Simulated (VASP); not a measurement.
# GaN in VASP: single point with LDA

Aim: the single point of GaN with LDA.

All numbers are computed with VASP 6.6.1; they aren't measurements. Logs are shortened: lines on timing, memory, paths and dates and some standing lists are left out, and cuts for length are marked.

### Step 1. The cell of the first run

The cell holds a slab with vacuum, 2 atoms: a = 3.166 Å, b = 3.166 Å, c = 18.000 Å, α = 90.00°, β = 90.00°, γ = 120.00°.

### Step 2. Single point, LDA

The input, INCAR:

```
PREC = Accurate
ENCUT = 520
EDIFF = 1E-6
ISMEAR = 0
SIGMA = 0.04
LREAL = False
LASPH = True
NELM = 120
ALGO = Normal
ISIF = 2
LWAVE = False
LCHARG = True
LDIPOL = True
IDIPOL = 3
DIPOL = 0.5 0.5 0.397
GGA = CA
LELF = True
LVHAR = True
LVACPOTAV = True
NBANDS = 16
GGA_COMPAT = False
NELMDL = -8
```

The input, KPOINTS:

```
Automatic mesh
0
Gamma
  12 12 1
```

The input, POSCAR:

```
GaN
1.0
    3.1662813881      0.0000000000      0.0000000000
   -1.5831406940      2.7420801176      0.0000000000
    0.0000000000      0.0000000000     18.0000000000
Ga N
1 1
Direct
    0.3333333333      0.6666666667      0.3970171833
    0.6666666667      0.3333333333      0.3964658013
```

Potentials or basis: VASP PAW LDA potentials, release 64 (Ga_d, N).

Started as:

```sh
cat potpaw_LDA.64/Ga_d/POTCAR potpaw_LDA.64/N/POTCAR > POTCAR
mpirun -np 1 vasp_std > vasp.out
```

OUTCAR:

```text
PREC = Accurate
   ENCUT = 520
   EDIFF = 1E-6
   ISMEAR = 0
   LREAL = False
   LASPH = True
   NELM = 120
   ISIF = 2
   GGA = CA
   NELMDL = -8

 ion  position               nearest neighbor table
   1  0.333  0.667  0.397-   2 1.83   2 1.83   2 1.83
   2  0.667  0.333  0.396-   1 1.83   1 1.83   1 1.83

  LATTYP: Found a hexagonal cell.
 ALAT       =     3.1662813881
 C/A-ratio  =     5.6849021908

  Lattice vectors:

 A1 = (   3.1662813881,   0.0000000000,   0.0000000000)
 A2 = (  -1.5831406940,   2.7420801176,   0.0000000000)
 A3 = (   0.0000000000,   0.0000000000,  18.0000000000)

Analysis of symmetry for initial positions (statically):
=====================================================================
 Subroutine PRICEL returns:
 Original cell was already a primitive cell.

 Routine SETGRP: Setting up the symmetry group for a
 hexagonal supercell.

 Subroutine GETGRP returns: Found  6 space group operations
 (whereof  6 operations were pure point group operations)
 out of a pool of 24 trial point group operations.

The static configuration has the point symmetry C_3v.

Analysis of symmetry for dynamics (positions and initial velocities):
=====================================================================
 Subroutine PRICEL returns:
 Original cell was already a primitive cell.

 Routine SETGRP: Setting up the symmetry group for a
 hexagonal supercell.

 Subroutine GETGRP returns: Found  6 space group operations
 (whereof  6 operations were pure point group operations)
 out of a pool of 24 trial point group operations.

The dynamic configuration has the point symmetry C_3v.

 Subroutine INISYM returns: Found  6 space group operations
 (whereof  6 operations are pure point group operations),
 and found     1 'primitive' translations

----------------------------------------------------------------------------------------

                                     Primitive cell

  volume of cell :     156.2796

  direct lattice vectors                    reciprocal lattice vectors
     3.166281388  0.000000000  0.000000000     0.315827899  0.182343323  0.000000000
    -1.583140694  2.742080118  0.000000000     0.000000000  0.364686646  0.000000000
     0.000000000  0.000000000 18.000000000     0.000000000  0.000000000  0.055555556

  length of vectors
     3.166281388  3.166281388 18.000000000     0.364686646  0.364686646  0.055555556

  position of ions in fractional coordinates (direct lattice)
     0.333333333  0.666666667  0.397017183
     0.666666667  0.333333333  0.396465801

  ion indices of the primitive-cell ions
   primitive index   ion index
                 1           1
                 2           2

----------------------------------------------------------------------------------------

 KPOINTS: Automatic mesh

Automatic generation of k-mesh.
 Grid dimensions read from file:
 generate k-points for:   12   12    1

 Generating k-lattice:

  Cartesian coordinates                     Fractional coordinates (reciprocal lattice)
     0.026318992  0.015195277  0.000000000     0.083333333  0.000000000  0.000000000
     0.000000000  0.030390554  0.000000000     0.000000000  0.083333333  0.000000000
     0.000000000  0.000000000  0.055555556     0.000000000  0.000000000  1.000000000

  Length of vectors
     0.030390554  0.030390554  0.055555556

  Shift w.r.t. Gamma in fractional coordinates (k-lattice)
     0.000000000  0.000000000  0.000000000

 Subroutine IBZKPT returns following result:
 ===========================================

 Found     19 irreducible k-points:

 Following reciprocal coordinates:
            Coordinates               Weight
  0.000000  0.000000  0.000000      1.000000
  0.083333 -0.000000  0.000000      6.000000
  0.166667  0.000000  0.000000      6.000000
  0.250000  0.000000  0.000000      6.000000
  0.333333  0.000000  0.000000      6.000000
  0.416667  0.000000  0.000000      6.000000
[... 11 lines left out ...]
  0.333333  0.250000  0.000000     12.000000
  0.333333  0.333333  0.000000      2.000000
   k-points           NKPTS =     19   k-points in BZ     NKDIM =     19   number of bands    NBANDS=     16
   number of dos      NEDOS =    301   number of ions     NIONS =      2
   total plane-waves  NPLWV =  80640
   dimension x,y,z NGX =    24 NGY =   24 NGZ =  140
   dimension x,y,z NGXF=    48 NGYF=   48 NGZF=  280
   ions per type =               1   1
   NGX,Y,Z   is equivalent  to a cutoff of  12.60, 12.60, 12.93 a.u.
   NGXF,Y,Z  is equivalent  to a cutoff of  25.20, 25.20, 25.86 a.u.
 SYSTEM =  unknown system
   PREC   = accura    normal or accurate (medium, high low for compatibility)
   ISTART =      0    job   : 0-new  1-cont  2-samecut
   ICHARG =      2    charge: 1-file 2-atom 10-const
   ISPIN  =      1    spin polarized calculation?
   LNONCOLLINEAR =      F non collinear calculations
   LSORBIT =      F    spin-orbit coupling
   LASPH  =      T    aspherical Exc in radial PAW
   ENCUT  =  520.0 eV  38.22 Ry    6.18 a.u.   5.89  5.89 33.47*2*pi/ulx,y,z
   NELM   =    120;   NELMIN=  2; NELMDL= -8     # of ELM steps
   EDIFF  = 0.1E-05   stopping-criterion for ELM
   LREAL  =      F    real-space projection
   EDIFFG = 0.1E-04   stopping-criterion for IOM
   NSW    =      0    number of steps for IOM
   IBRION =     -1    ionic relax: 0-MD 1-quasi-New 2-CG
   NFREE  =      0    steps in history (QN), initial steepest desc. (CG)
   ISIF   =      2    stress and relaxation
   ISYM   =      2    0-nonsym 1-usesym 2-fastsym
   POTIM  = 0.5000    time-step for ionic-motion
   TEBEG  =    0.0;   TEEND  =   0.0 temperature during run
   PSTRESS=    0.0 pullay stress
   NELECT =      18.0000    total number of electrons
   NUPDOWN=      -1.0000    fix difference up-down
   EMIN   =  10.00;   EMAX   =-10.00  energy-range for DOS
   EFERMI =   0.00;   METHOD = LEGACY
   ISMEAR =     0;   SIGMA  =   0.04  broadening in eV -4-tet -1-fermi 0-gaus
   EFERMI_NEDOS =   21; number of points for ismear=-14 and -15
   IALGO  =     38    algorithm
   IMIX   =      4    mixing-type and parameters
     AMIX     =   0.40;   BMIX     =  1.00
     AMIX_MAG =   1.60;   BMIX_MAG =  1.00
  volume/ion in A,a.u.               =      78.14       527.31
  Fermi-wavevector in a.u.,A,eV,Ry     =   0.796523  1.505210  8.632200  0.634449
  Thomas-Fermi vector in A             =   1.903062
   LORBIT       =      0    0 simple, 1 ext, 2 COOP (PROOUT), +10 PAW based schemes
   GGA     = CA    functional components
   LHFCALC =     F    Hartree Fock is set to
   AEXX    =    0.0000 exact exchange contribution
   IVDW    =     0    specifies the selected vdW correction
   LEPSILON=     F    determine dielectric tensor
   LRPA    =     F    only Hartree local field effects (RPA)
 non-spin polarized calculation
 Gauss-broadening in eV      SIGMA  =   0.04
  energy-cutoff  :      520.00
  volume of cell :      156.28
 maximum number of plane-waves:      4230
 NGX is ok and might be reduce to    24
   NGX = 11   NGY = 11   NGZ = 67

 number of electron      18.0000008 magnetization

 dipolmoment           0.000000      0.000000     -0.002947 electrons x Angstroem

 Free energy of the ion-electron system (eV)
  ---------------------------------------------------
  ext. energy  EPLUGINS =         0.00000000
  ---------------------------------------------------
  free energy    TOTEN  =       -12.94338830 eV

  energy without entropy =      -12.94338830  energy(sigma->0) =      -12.94338830

 E-fermi :  -3.8965     XC(G=0):  -2.5369

 val. band max:       -4.1278263386   @ k =   0.3333   0.3333   0.0000
 cond. band min:      -1.7286563786   @ k =   0.0000   0.0000   0.0000
 fundamental gap:      2.3991699599
 Fermi energy:        -3.8965499952

 k-point     1 :       0.0000    0.0000    0.0000
  band No.  band energies     occupation
      1     -19.4980      2.00000
      2     -17.5964      2.00000
      3     -17.5964      2.00000
      4     -17.2811      2.00000
      5     -17.2811      2.00000
      6     -16.5498      2.00000
[... 8 lines left out ...]
     15       3.9818      0.00000
     16       4.4063      0.00000

 k-point     2 :       0.0833   -0.0000    0.0000
  band No.  band energies     occupation
      1     -19.4410      2.00000
      2     -17.5981      2.00000
      3     -17.5745      2.00000
      4     -17.2910      2.00000
      5     -17.2825      2.00000
      6     -16.5126      2.00000
[... 8 lines left out ...]
     15       4.1392      0.00000
     16       4.4543      0.00000

 k-point     3 :       0.1667    0.0000    0.0000
  band No.  band energies     occupation
      1     -19.2900      2.00000
      2     -17.5951      2.00000
      3     -17.5138      2.00000
      4     -17.3174      2.00000
      5     -17.2864      2.00000
      6     -16.3937      2.00000
[... 8 lines left out ...]
     15       4.5576      0.00000
     16       4.6066      0.00000

 k-point     4 :       0.2500    0.0000    0.0000
  band No.  band energies     occupation
      1     -19.1021      2.00000
      2     -17.5712      2.00000
      3     -17.4284      2.00000
      4     -17.3526      2.00000
      5     -17.2916      2.00000
      6     -16.1722      2.00000
[... 8 lines left out ...]
     15       4.7832      0.00000
     16       4.9264      0.00000

 k-point     5 :       0.3333    0.0000    0.0000
  band No.  band energies     occupation
      1     -18.9459      2.00000
      2     -17.5244      2.00000
      3     -17.3867      2.00000
      4     -17.3401      2.00000
      5     -17.2967      2.00000
      6     -15.8356      2.00000
[... 8 lines left out ...]
     15       5.1467      0.00000
     16       5.4979      0.00000

 k-point     6 :       0.4167    0.0000    0.0000
  band No.  band energies     occupation
      1     -18.8566      2.00000
      2     -17.4783      2.00000
      3     -17.4111      2.00000
      4     -17.3010      2.00000
      5     -17.2728      2.00000
      6     -15.4585      2.00000
[... 8 lines left out ...]
     15       5.8314      0.00000
     16       6.1712      0.00000

 k-point     7 :       0.5000    0.0000    0.0000
  band No.  band energies     occupation
      1     -18.8296      2.00000
      2     -17.4598      2.00000
      3     -17.4198      2.00000
      4     -17.3023      2.00000
      5     -17.2480      2.00000
      6     -15.2737      2.00000
[... 8 lines left out ...]
     15       6.5403      0.00000
     16       6.6617      0.00000

 k-point     8 :       0.0833    0.0833    0.0000
  band No.  band energies     occupation
      1     -19.3368      2.00000
      2     -17.5996      2.00000
      3     -17.5313      2.00000
      4     -17.3087      2.00000
      5     -17.2856      2.00000
      6     -16.4343      2.00000
[... 8 lines left out ...]
     15       4.4456      0.00000
     16       4.5543      0.00000

 k-point     9 :       0.1667    0.0833    0.0000
  band No.  band energies     occupation
      1     -19.1669      2.00000
      2     -17.5910      2.00000
      3     -17.4547      2.00000
      4     -17.3384      2.00000
      5     -17.2912      2.00000
      6     -16.2617      2.00000
[... 8 lines left out ...]
     15       4.7928      0.00000
     16       4.8829      0.00000
[... 77 lines left out ...]
 k-point    14 :       0.2500    0.1667    0.0000
  band No.  band energies     occupation
      1     -18.8825      2.00000
      2     -17.5503      2.00000
      3     -17.3881      2.00000
      4     -17.3108      2.00000
      5     -17.3036      2.00000
      6     -15.6514      2.00000
[... 8 lines left out ...]
     15       5.1773      0.00000
     16       5.7966      0.00000

 k-point    15 :       0.3333    0.1667    0.0000
  band No.  band energies     occupation
      1     -18.8038      2.00000
      2     -17.5145      2.00000
      3     -17.4049      2.00000
      4     -17.3174      2.00000
      5     -17.2643      2.00000
      6     -15.2673      2.00000
[... 8 lines left out ...]
     15       6.1306      0.00000
     16       6.2005      0.00000

 k-point    16 :       0.4167    0.1667    0.0000
  band No.  band energies     occupation
      1     -18.7788      2.00000
      2     -17.4979      2.00000
      3     -17.4108      2.00000
      4     -17.3202      2.00000
      5     -17.2522      2.00000
      6     -15.0873      2.00000
[... 8 lines left out ...]
     15       6.9138      0.00000
     16       6.9530      0.00000

 k-point    17 :       0.2500    0.2500    0.0000
  band No.  band energies     occupation
      1     -18.7948      2.00000
      2     -17.5343      2.00000
      3     -17.3985      2.00000
      4     -17.3238      2.00000
      5     -17.2683      2.00000
      6     -15.2654      2.00000
[... 8 lines left out ...]
     15       6.0353      0.00000
     16       6.0610      0.00000

 k-point    18 :       0.3333    0.2500    0.0000
  band No.  band energies     occupation
      1     -18.7488      2.00000
      2     -17.5184      2.00000
      3     -17.4027      2.00000
      4     -17.3334      2.00000
      5     -17.2567      2.00000
      6     -14.9763      2.00000
[... 8 lines left out ...]
     15       6.7850      0.00000
     16       6.9396      0.00000

 k-point    19 :       0.3333    0.3333    0.0000
  band No.  band energies     occupation
      1     -18.7282      2.00000
      2     -17.5196      2.00000
      3     -17.3998      2.00000
      4     -17.3414      2.00000
      5     -17.2572      2.00000
      6     -14.8568      2.00000
[... 8 lines left out ...]
     15       7.4342      0.00000
     16       7.8780      0.00000

------------------------ aborting loop because EDIFF is reached ----------------------------------------

  FORCE on cell =-STRESS in cart. coord.  units (eV):
  Direction    XX          YY          ZZ          XY          YZ          ZX
  --------------------------------------------------------------------------------------
  -------------------------------------------------------------------------------------
  Total       -0.2350662     -0.2350662     -0.0162905     -0.0000000     -0.0000000     -0.0000000
  in kB       -2.4098979     -2.4098979     -0.1670105     -0.0000000     -0.0000000     -0.0000000
  external PRESSURE =      -1.6622688 kB  Pullay stress =       0.0000000 kB

 VOLUME and BASIS-vectors are now :
 -----------------------------------------------------------------------------
  energy-cutoff  :      520.00
  volume of cell :      156.28
      direct lattice vectors                 reciprocal lattice vectors
     3.166281388  0.000000000  0.000000000     0.315827899  0.182343323  0.000000000
    -1.583140694  2.742080118  0.000000000     0.000000000  0.364686646  0.000000000
     0.000000000  0.000000000 18.000000000     0.000000000  0.000000000  0.055555556

 POSITION                                       TOTAL-FORCE (eV/Angst)
 -----------------------------------------------------------------------------------
     -0.00000      1.82805      7.14631        -0.000000      0.000000     -0.041780
      1.58314      0.91403      7.13638         0.000000     -0.000000      0.041780
 -----------------------------------------------------------------------------------
    total drift:                                0.000006     -0.000004     -0.000582

  FREE ENERGIE OF THE ION-ELECTRON SYSTEM (eV)
  ---------------------------------------------------
  free  energy   TOTEN  =       -12.9433883019 eV

  energy  without entropy=      -12.9433883019  energy(sigma->0) =      -12.94338830

 vacuum level on the upper side and lower side of the slab         1.479         1.540
```

It took 73 s on 1 thread of Intel Xeon 8481C, shared host; peak memory 0.23 GiB.

Results:

| Item | Value |
| --- | --- |
| Free energy | -12.9434 eV |
| Largest force | 0.042 eV/Å |
| Band gap on the k mesh | 2.40 eV (least direct gap 2.64 eV) |

Forces in eV/Å, atoms in the order of the input:
```
Ga   0.000  0.000 -0.042
N    0.000  0.000  0.042
```

Levels at points of the mesh, in eV from the valence-band top:
```
           k point  band 5  band 6  band 7  band 8  band 9  band 10  band 11  band 12  band 13  band 14
(0.00, 0.00, 0.00)  -13.15  -12.42   -2.76   -0.24   -0.24     2.40     5.04     5.46     6.18     6.64
(0.50, 0.00, 0.00)  -13.12  -11.15   -6.27   -2.15   -0.37     4.72     5.42     8.38     9.51     9.85
```
